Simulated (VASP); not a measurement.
Runs of VASP 6.6.1 on Mg3ZnC. The structure is that of space group Pm-3m (No. 221), or close to it. The cells are those of the table. 

```tsv
cell	gap on the mesh (eV)	pressure (GPa)
a = 4.436 Å, 5 atoms	none	-3.3
a = 4.465 Å, 5 atoms	none	-4.3
a = 4.377 Å, 5 atoms	none	-1.0
a = 4.493 Å, 5 atoms	none	-5.2
a = 4.407 Å, 5 atoms	none	(a)
a = 4.347 Å, 5 atoms	none	(b)
a = 4.317 Å, 5 atoms	none	2.0
```

Alike in all rows: task single point; level PBEsol; potentials or basis VASP PAW PBE potentials, release 64 (Mg, Zn, C); no spin polarisation; k mesh 5 × 5 × 5; cutoff (eV) 600; smearing methfessel-paxton 0.1 eV.

Q: Estimate the missing entries.

A: (a) -2.2; (b) 0.4.

Caveats: the PAW data sets were made with another functional, which shifts forces and pressure a little; the cell stands under tension (at least some runs).

A gap of «none» marks levels without a gap at the run's occupations.

Time and hardware: 7 timed runs behind this (PBEsol single point; inputs of 5 atoms) took 20 to 29 s of wall time each (median 22 s), on one MPI rank of Intel Xeon (Emerald Rapids) or Intel Xeon 8481C. The hosts were shared with other jobs, which can slow a run.
